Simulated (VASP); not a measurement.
# ScAl2 (P-3m1) in VASP: further runs

The runs below take ScAl2 through single point, relaxation of cell and atoms, with PBE.

Everything below comes from runs of VASP 6.6.1. Logs are shortened: lines on timing, memory, paths and dates and some standing lists are left out, and cuts for length are marked.

## 1. The cell of the first run

Symmetry: P-3m1, No. 164, trigonal system. The conventional cell has a = 3.059 Å, b = 3.059 Å, c = 7.133 Å, α = 90.00°, β = 90.00°, γ = 120.00°. Within 4.0 Å of Sc (site symmetry -3m) lie 6 Al at 3.02 Å and 6 Sc at 3.06 Å. Within 3.8 Å of Al (site symmetry 3m) lie 9 Al at 2.85 to 3.06 Å and 3 Sc at 3.02 Å.

## 2. Single point, PBE

The input, INCAR:

```
ALGO     = Normal         # electronic algorithm
EDIFF    = 1E-6           # SCF threshold, eV
ENCUT    = 520            # plane-wave cutoff, eV
GGA      = PE             # functional
ISIF     = 2              # what is computed and relaxed
ISMEAR   = 0              # smearing method
LASPH    = T              # aspherical terms in the spheres
LCHARG   = T              # write CHGCAR
LELF     = T              # ELF
LREAL    = F              # projectors in reciprocal space
LVHAR    = T            
LWAVE    = F              # write WAVECAR
NBANDS   = 16             # bands
NELM     = 100            # most SCF steps
PREC     = Accurate       # precision mode
SIGMA    = 0.1            # smearing width, eV
```

The input, KPOINTS:

```
k-points
0
Gamma
  18 18 6
```

The input, POSCAR:

```
ScAl2
1.0
    3.0594261043      0.0000000030      0.0000000000
   -1.5297130547      2.6495407259      0.0000000000
    0.0000000000      0.0000000000      7.1332785907
Sc Al
1 2
Direct
    0.0000000000      0.0000000000      0.0000000000
    0.3333333333      0.6666666667      0.6569876983
    0.6666666667      0.3333333333      0.3430123017
```

Potentials or basis: VASP PAW PBE potentials, release 64 (Sc_sv, Al).

On the command line:

```bash
$ cat potpaw_PBE.64/Sc_sv/POTCAR potpaw_PBE.64/Al/POTCAR > POTCAR
$ mpirun -np 1 vasp_std > vasp.out
```

OUTCAR:

```text
EDIFF = 1E-6
   ENCUT = 520
   GGA = PE
   ISIF = 2
   ISMEAR = 0
   LASPH = T
   LREAL = F
   NELM = 100
   PREC = Accurate

 ion  position               nearest neighbor table
   1  0.000  0.000  0.000-   2 3.02   3 3.02   3 3.02   2 3.02   3 3.02   2 3.02
   2  0.333  0.667  0.657-   3 2.85   3 2.85   3 2.85   1 3.02   1 3.02   1 3.02
   3  0.667  0.333  0.343-   2 2.85   2 2.85   2 2.85   1 3.02   1 3.02   1 3.02

  LATTYP: Found a hexagonal cell.
 ALAT       =     3.0594261043
 C/A-ratio  =     2.3315740755

  Lattice vectors:

 A1 = (   3.0594261043,   0.0000000030,   0.0000000000)
 A2 = (  -1.5297130547,   2.6495407259,   0.0000000000)
 A3 = (   0.0000000000,   0.0000000000,   7.1332785907)

Analysis of symmetry for initial positions (statically):
=====================================================================
 Subroutine PRICEL returns:
 Original cell was already a primitive cell.

 Routine SETGRP: Setting up the symmetry group for a
 hexagonal supercell.

 Subroutine GETGRP returns: Found 12 space group operations
 (whereof 12 operations were pure point group operations)
 out of a pool of 24 trial point group operations.

The static configuration has the point symmetry D_3d.

Analysis of symmetry for dynamics (positions and initial velocities):
=====================================================================
 Subroutine PRICEL returns:
 Original cell was already a primitive cell.

 Routine SETGRP: Setting up the symmetry group for a
 hexagonal supercell.

 Subroutine GETGRP returns: Found 12 space group operations
 (whereof 12 operations were pure point group operations)
 out of a pool of 24 trial point group operations.

The dynamic configuration has the point symmetry D_3d.

 Subroutine INISYM returns: Found 12 space group operations
 (whereof 12 operations are pure point group operations),
 and found     1 'primitive' translations

----------------------------------------------------------------------------------------

                                     Primitive cell

  volume of cell :      57.8229

  direct lattice vectors                    reciprocal lattice vectors
     3.059426104  0.000000003  0.000000000     0.326858687  0.188711951  0.000000000
    -1.529713055  2.649540726  0.000000000    -0.000000000  0.377423902  0.000000000
     0.000000000  0.000000000  7.133278591     0.000000000  0.000000000  0.140187992

  length of vectors
     3.059426104  3.059426104  7.133278591     0.377423902  0.377423902  0.140187992

  position of ions in fractional coordinates (direct lattice)
     0.000000000  0.000000000  0.000000000
     0.333333333  0.666666667  0.656987698
     0.666666667  0.333333333  0.343012302

  ion indices of the primitive-cell ions
   primitive index   ion index
                 1           1
                 2           2
                 3           3

----------------------------------------------------------------------------------------

 KPOINTS: k-points

Automatic generation of k-mesh.
 Grid dimensions read from file:
 generate k-points for:   18   18    6

 Generating k-lattice:

  Cartesian coordinates                     Fractional coordinates (reciprocal lattice)
     0.018158816  0.010483997  0.000000000     0.055555556  0.000000000  0.000000000
    -0.000000000  0.020967995  0.000000000    -0.000000000  0.055555556  0.000000000
     0.000000000  0.000000000  0.023364665     0.000000000  0.000000000  0.166666667

  Length of vectors
     0.020967995  0.020967995  0.023364665

  Shift w.r.t. Gamma in fractional coordinates (k-lattice)
     0.000000000  0.000000000  0.000000000

 Subroutine IBZKPT returns following result:
 ===========================================

 Found    202 irreducible k-points:

 Following reciprocal coordinates:
            Coordinates               Weight
  0.000000  0.000000  0.000000      1.000000
  0.055556 -0.000000  0.000000      6.000000
  0.111111 -0.000000  0.000000      6.000000
  0.166667 -0.000000  0.000000      6.000000
  0.222222  0.000000  0.000000      6.000000
  0.277778 -0.000000  0.000000      6.000000
[... 16 lines left out ...]
  0.333333  0.111111  0.000000     12.000000
  0.388889  0.111111  0.000000     12.000000
 [... further k-points ...]
   k-points           NKPTS =    202   k-points in BZ     NKDIM =    202   number of bands    NBANDS=     16
   number of dos      NEDOS =    301   number of ions     NIONS =      3
   total plane-waves  NPLWV =  31104
   dimension x,y,z NGX =    24 NGY =   24 NGZ =   54
   dimension x,y,z NGXF=    48 NGYF=   48 NGZF=  108
   ions per type =               1   2
   NGX,Y,Z   is equivalent  to a cutoff of  13.04, 13.04, 12.59 a.u.
   NGXF,Y,Z  is equivalent  to a cutoff of  26.08, 26.08, 25.17 a.u.
 SYSTEM =  unknown system
   PREC   = accura    normal or accurate (medium, high low for compatibility)
   ISTART =      0    job   : 0-new  1-cont  2-samecut
   ICHARG =      2    charge: 1-file 2-atom 10-const
   ISPIN  =      1    spin polarized calculation?
   LNONCOLLINEAR =      F non collinear calculations
   LSORBIT =      F    spin-orbit coupling
   LASPH  =      T    aspherical Exc in radial PAW
   ENCUT  =  520.0 eV  38.22 Ry    6.18 a.u.   5.69  5.69 13.26*2*pi/ulx,y,z
   NELM   =    100;   NELMIN=  2; NELMDL= -5     # of ELM steps
   EDIFF  = 0.1E-05   stopping-criterion for ELM
   LREAL  =      F    real-space projection
   EDIFFG = 0.1E-04   stopping-criterion for IOM
   NSW    =      0    number of steps for IOM
   IBRION =     -1    ionic relax: 0-MD 1-quasi-New 2-CG
   NFREE  =      0    steps in history (QN), initial steepest desc. (CG)
   ISIF   =      2    stress and relaxation
   ISYM   =      2    0-nonsym 1-usesym 2-fastsym
   POTIM  = 0.5000    time-step for ionic-motion
   TEBEG  =    0.0;   TEEND  =   0.0 temperature during run
   PSTRESS=    0.0 pullay stress
   NELECT =      17.0000    total number of electrons
   NUPDOWN=      -1.0000    fix difference up-down
   EMIN   =  10.00;   EMAX   =-10.00  energy-range for DOS
   EFERMI =   0.00;   METHOD = LEGACY
   ISMEAR =     0;   SIGMA  =   0.10  broadening in eV -4-tet -1-fermi 0-gaus
   EFERMI_NEDOS =   21; number of points for ismear=-14 and -15
   IALGO  =     38    algorithm
   IMIX   =      4    mixing-type and parameters
     AMIX     =   0.40;   BMIX     =  1.00
     AMIX_MAG =   1.60;   BMIX_MAG =  1.00
  volume/ion in A,a.u.               =      19.27       130.07
  Fermi-wavevector in a.u.,A,eV,Ry     =   1.088574  2.057106 16.122808  1.184993
  Thomas-Fermi vector in A             =   2.224758
   LORBIT       =      0    0 simple, 1 ext, 2 COOP (PROOUT), +10 PAW based schemes
   GGA     = PE    functional components
   LHFCALC =     F    Hartree Fock is set to
   AEXX    =    0.0000 exact exchange contribution
   IVDW    =     0    specifies the selected vdW correction
   LEPSILON=     F    determine dielectric tensor
   LRPA    =     F    only Hartree local field effects (RPA)
 non-spin polarized calculation
 Gauss-broadening in eV      SIGMA  =   0.10
  energy-cutoff  :      520.00
  volume of cell :       57.82
 maximum number of plane-waves:      1576
 NGX is ok and might be reduce to    24
   NGX = 11   NGY = 11   NGZ = 27

 number of electron      16.9999998 magnetization

 Free energy of the ion-electron system (eV)
  ---------------------------------------------------
  ext. energy  EPLUGINS =         0.00000000
  ---------------------------------------------------
  free energy    TOTEN  =       -13.97267746 eV

  energy without entropy =      -13.95640652  energy(sigma->0) =      -13.96454199

 E-fermi :   5.9905     XC(G=0): -10.0617

 val. band max:        5.9899776165   @ k =   0.2222   0.2222   0.5000
 cond. band min:       5.9913787099   @ k =   0.3889   0.0556   0.5000
 fundamental gap:      0.0014010933
 Fermi energy:         5.9904999163

 k-point     1 :       0.0000    0.0000    0.0000
  band No.  band energies     occupation
      1     -43.1154      2.00000
      2     -21.7987      2.00000
      3     -21.4732      2.00000
      4     -21.4732      2.00000
      5      -3.4793      2.00000
      6      -0.2465      2.00000
[... 8 lines left out ...]
     15      15.3486      0.00000
     16      15.3486      0.00000

 k-point     2 :       0.0556   -0.0000    0.0000
  band No.  band energies     occupation
      1     -43.1128      2.00000
      2     -21.7958      2.00000
      3     -21.4910      2.00000
      4     -21.4772      2.00000
      5      -3.4137      2.00000
      6      -0.1906      2.00000
[... 8 lines left out ...]
     15      14.2262      0.00000
     16      14.6819      0.00000

 k-point     3 :       0.1111   -0.0000    0.0000
  band No.  band energies     occupation
      1     -43.1051      2.00000
      2     -21.7875      2.00000
      3     -21.5419      2.00000
      4     -21.4886      2.00000
      5      -3.2170      2.00000
      6      -0.0236      2.00000
[... 8 lines left out ...]
     15      12.8072      0.00000
     16      13.8609      0.00000

 k-point     4 :       0.1667   -0.0000    0.0000
  band No.  band energies     occupation
      1     -43.0934      2.00000
      2     -21.7746      2.00000
      3     -21.6191      2.00000
      4     -21.5059      2.00000
      5      -2.8904      2.00000
      6       0.2527      2.00000
[... 8 lines left out ...]
     15      12.8712      0.00000
     16      13.1316      0.00000

 k-point     5 :       0.2222    0.0000    0.0000
  band No.  band energies     occupation
      1     -43.0790      2.00000
      2     -21.7589      2.00000
      3     -21.7126      2.00000
      4     -21.5271      2.00000
      5      -2.4359      2.00000
      6       0.6349      2.00000
[... 8 lines left out ...]
     15      12.5092      0.00000
     16      12.8623      0.00000

 k-point     6 :       0.2778   -0.0000    0.0000
  band No.  band energies     occupation
      1     -43.0636      2.00000
      2     -21.8109      2.00000
      3     -21.7420      2.00000
      4     -21.5495      2.00000
      5      -1.8556      2.00000
      6       1.1169      2.00000
[... 8 lines left out ...]
     15      11.9966      0.00000
     16      12.6614      0.00000
[... 267 lines left out ...]
 k-point    21 :       0.2222    0.1111    0.0000
  band No.  band energies     occupation
      1     -43.0589      2.00000
      2     -21.8207      2.00000
      3     -21.7369      2.00000
      4     -21.5773      2.00000
      5      -1.6628      2.00000
      6       1.2777      2.00000
[... 8 lines left out ...]
     15      11.3601      0.00000
     16      12.7662      0.00000

 k-point    22 :       0.2778    0.1111    0.0000
  band No.  band energies     occupation
      1     -43.0453      2.00000
      2     -21.8992      2.00000
      3     -21.7219      2.00000
      4     -21.6043      2.00000
      5      -0.9609      2.00000
      6       1.8464      2.00000
[... 8 lines left out ...]
     15      10.5577      0.00000
     16      12.9008      0.00000

 k-point    23 :       0.3333    0.1111    0.0000
  band No.  band energies     occupation
      1     -43.0341      2.00000
      2     -21.9624      2.00000
      3     -21.7098      2.00000
      4     -21.6264      2.00000
      5      -0.1394      2.00000
      6       2.4810      2.00000
[... 8 lines left out ...]
     15      10.3878      0.00000
     16      12.4445      0.00000

 k-point    24 :       0.3889    0.1111    0.0000
  band No.  band energies     occupation
      1     -43.0269      2.00000
      2     -22.0035      2.00000
      3     -21.7018      2.00000
      4     -21.6408      2.00000
      5       0.7961      2.00000
      6       2.9804      2.00000
[... 8 lines left out ...]
     15      10.5118      0.00000
     16      12.1186      0.00000

 [... further k-points ...]

------------------------ aborting loop because EDIFF is reached ----------------------------------------

  FORCE on cell =-STRESS in cart. coord.  units (eV):
  Direction    XX          YY          ZZ          XY          YZ          ZX
  --------------------------------------------------------------------------------------
  -------------------------------------------------------------------------------------
  Total        0.0172803      0.0172803      0.0170515      0.0000000      0.0000000     -0.0000000
  in kB        0.4788090      0.4788090      0.4724677      0.0000000      0.0000000     -0.0000000
  external PRESSURE =       0.4766953 kB  Pullay stress =       0.0000000 kB

 VOLUME and BASIS-vectors are now :
 -----------------------------------------------------------------------------
  energy-cutoff  :      520.00
  volume of cell :       57.82
      direct lattice vectors                 reciprocal lattice vectors
     3.059426104  0.000000003  0.000000000     0.326858687  0.188711951  0.000000000
    -1.529713055  2.649540726  0.000000000    -0.000000000  0.377423902  0.000000000
     0.000000000  0.000000000  7.133278591     0.000000000  0.000000000  0.140187992

 POSITION                                       TOTAL-FORCE (eV/Angst)
 -----------------------------------------------------------------------------------
      0.00000      0.00000      0.00000        -0.000000      0.000000      0.000000
     -0.00000      1.76636      4.68648         0.000000      0.000000     -0.009335
      1.52971      0.88318      2.44680        -0.000000     -0.000000      0.009335
 -----------------------------------------------------------------------------------
    total drift:                               -0.000000      0.000000      0.000000

  FREE ENERGIE OF THE ION-ELECTRON SYSTEM (eV)
  ---------------------------------------------------
  free  energy   TOTEN  =       -13.9726774577 eV

  energy  without entropy=      -13.9564065238  energy(sigma->0) =      -13.96454199
```

Wall time 70 s (1 thread of Intel Xeon 6975P-C (Granite Rapids), shared host); peak memory 0.31 GiB.

What came out:

* Free energy: -13.9727 eV
* Pressure: 0.0 GPa
* Largest force: 0.009 eV/Å
* Band gap on the k mesh: zero (an odd number of electrons rules out a gap without spin polarisation)

Forces on the atoms (eV/Å):
```
Sc   0.000  0.000  0.000
Al   0.000  0.000 -0.009
Al   0.000  0.000  0.009
```

Levels at points of the mesh, in eV from the Fermi level:
| k point | band 6 | band 7 | band 8 | band 9 | band 10 | band 11 |
| --- | --- | --- | --- | --- | --- | --- |
| (0.00, 0.00, 0.00) | -6.24 | -4.58 | -0.33 | 1.92 | 1.92 | 3.20 |
| (0.50, 0.00, 0.00) | -4.25 | -2.70 | -1.19 | -1.02 | 0.40 | 1.56 |
| (0.00, 0.00, 0.50) | -7.18 | -2.30 | -2.05 | 1.92 | 1.92 | 2.65 |
| (0.50, 0.00, 0.50) | -3.95 | -2.57 | -1.95 | -0.66 | -0.22 | 2.54 |

## 3. Relaxation of cell and atoms, PBE

This run uses another cell than the first one, of 18.73 Å³/atom.

The input, INCAR:

```
ALGO = Normal
EDIFF = 1E-6
EDIFFG = -0.01
ENCUT = 600
GGA = PE
IBRION = 2
ISIF = 3
ISMEAR = 0
LASPH = T
LCHARG = F
LREAL = F
LWAVE = F
NELM = 100
NSW = 100
PREC = Accurate
SIGMA = 0.1
```

KPOINTS is that of step 2.

The input, POSCAR:

```
ScAl2
1.0
    2.9809748100      0.0000000000      0.0000000000
   -1.4904874100      2.5815999100      0.0000000000
    0.0000000000      0.0000000000      7.3018672200
Sc Al
1 2
Direct
    0.0000000000      0.0000000000      0.0000000000
    0.3333333300      0.6666666700      0.6666666700
    0.6666666700      0.3333333300      0.3333333300
```

Potentials or basis: VASP PAW PBE potentials, release 64 (Sc_sv, Al).

On the command line:

```bash
$ cat potpaw_PBE.64/Sc_sv/POTCAR potpaw_PBE.64/Al/POTCAR > POTCAR
$ mpirun -np 1 vasp_std > vasp.out
```

Run time: 4.6 min. Hardware: 1 thread of Intel Xeon 6975P-C (Granite Rapids), shared host; peak memory 0.34 GiB.

The run converged. Its results:

```yaml
Free_energy: -13.9729 eV
Relaxed_volume: 19.29 Å³/atom
Relaxed_cell: a = 3.061 Å, b = 3.061 Å, c = 7.131 Å, α = 90.00°, β = 90.00°, γ = 120.00°
Space_group_after_relaxing_to_0.1_Å: P-3m1 (No. 164)
Energy_gained_by_relaxing: 20.5 meV/atom
Ionic_steps: 7
Pressure_after_relaxing: 0.0 GPa
Largest_force_after_relaxing: 0.003 eV/Å
Band_gap_on_the_k_mesh: zero (an odd number of electrons rules out a gap without spin polarisation)
```

Forces in eV/Å, atoms in the order of the input:
```
Sc   0.000  0.000  0.000
Al   0.000  0.000  0.003
Al   0.000  0.000 -0.003
```

Step by step:
```csv
step,energy change (eV),largest force (eV/Å),pressure (GPa),volume (Å³)
1,0.0000,0.4471,1.84,56.19
2,-0.0375,0.3060,-0.32,57.96
3,-0.0437,0.2160,-1.56,59.15
4,-0.0599,0.0987,-0.34,58.21
5,-0.0604,0.0675,-0.05,58.02
6,-0.0614,0.0287,-0.01,57.93
7,-0.0616,0.0033,0.02,57.86
```

Final structure:
```
Sc Al
1.0
     3.06093    0.00000    0.00000
    -1.53047    2.65085    0.00000
     0.00000    0.00000    7.13088
Sc Al
1 2
Direct
  0.00000 0.00000 0.00000
  0.33333 0.66667 0.65676
  0.66667 0.33333 0.34324
```

Levels at points of the mesh, in eV from the Fermi level:
```tsv
k point	band 5	band 6	band 7	band 8	band 9	band 10	band 11	band 12
(0.00, 0.00, 0.00)	-9.47	-6.23	-4.58	-0.32	1.92	1.92	3.21	3.47
(0.50, 0.00, 0.00)	-4.42	-4.25	-2.69	-1.19	-1.01	0.40	1.56	2.61
(0.00, 0.00, 0.50)	-9.27	-7.18	-2.30	-2.05	1.92	1.92	2.66	3.47
(0.50, 0.00, 0.50)	-4.57	-3.95	-2.57	-1.95	-0.66	-0.22	2.53	3.10
```

## 4. Single point, PBE

The input, INCAR:

```
SYSTEM = ScAl2
ALGO     = Normal         ! electronic algorithm
EDIFF    = 1E-6           ! SCF threshold, eV
ENCUT    = 520            ! plane-wave cutoff, eV
GGA      = PE             ! functional
ISIF     = 2              ! what is computed and relaxed
ISMEAR   = 0              ! smearing method
LASPH    = .TRUE.         ! aspherical terms in the spheres
LCHARG   = .FALSE.        ! write CHGCAR
LREAL    = .FALSE.        ! projectors in reciprocal space
LWAVE    = .FALSE.        ! write WAVECAR
NBANDS   = 16             ! bands
NELM     = 100            ! most SCF steps
PREC     = Accurate       ! precision mode
SIGMA    = 0.1            ! smearing width, eV
```

The input, KPOINTS:

```
k-points
0
G
  18 18 8
  0 0 0
```

The input, POSCAR:

```
ScAl2
1.0
    3.0594261043      0.0000000030      0.0000000000
   -1.5297130547      2.6495407259      0.0000000000
    0.0000000000      0.0000000000      7.1332785907
Sc Al
1 2
Direct
    0.0000000000      0.0000000000      0.0000000000
    0.3333333333      0.6666666667      0.6569876983
    0.6666666667      0.3333333333      0.3430123017
```

On the command line:

```bash
$ cat potpaw_PBE.64/Sc_sv/POTCAR potpaw_PBE.64/Al/POTCAR > POTCAR
$ mpirun -np 1 vasp_std > vasp.out
```

It took 1.8 min on 1 thread of Intel Xeon 6975P-C (Granite Rapids), shared host; peak memory 0.36 GiB.

Results (log left out):

```yaml
Free_energy: -13.9733 eV
Pressure: 0.0 GPa
Largest_force: 0.008 eV/Å
Band_gap_on_the_k_mesh: zero (an odd number of electrons rules out a gap without spin polarisation)
```

Forces in eV/Å, atoms in the order of the input:
```
Sc   0.000  0.000  0.000
Al   0.000  0.000 -0.008
Al   0.000  0.000  0.008
```

Levels at points of the mesh, in eV from the Fermi level:
```
           k point  band 6  band 7  band 8  band 9  band 10  band 11
(0.00, 0.00, 0.00)   -6.24   -4.58   -0.33    1.92     1.92     3.20
(0.50, 0.00, 0.00)   -4.25   -2.70   -1.19   -1.02     0.40     1.56
(0.00, 0.00, 0.50)   -7.18   -2.30   -2.05    1.92     1.92     2.65
(0.50, 0.00, 0.50)   -3.95   -2.57   -1.95   -0.66    -0.22     2.54
```

## 5. Summary

```csv
task,cell,k mesh,cutoff (eV),gap on the mesh (eV),pressure (GPa),largest force (eV/Å)
single point,"a = 3.059, b = 3.059, c = 7.133 Å, angles 90.0, 90.0, 120.0°, 3 atoms, atomic positions A",18 × 18 × 6,520,none,0.0,0.01
relaxation of cell and atoms,"relaxed from a = 2.981, b = 2.981, c = 7.302 Å, angles 90.0, 90.0, 120.0°, 3 atoms, atomic positions B",18 × 18 × 6,600,none,0.0,-
single point,"a = 3.059, b = 3.059, c = 7.133 Å, angles 90.0, 90.0, 120.0°, 3 atoms, atomic positions A",18 × 18 × 8,520,none,0.0,0.01
```

Alike in all rows: level PBE; potentials or basis VASP PAW PBE potentials, release 64 (Sc_sv, Al); no spin polarisation; smearing gaussian 0.1 eV.

Absolute energies hang on the potentials; compare differences alone.
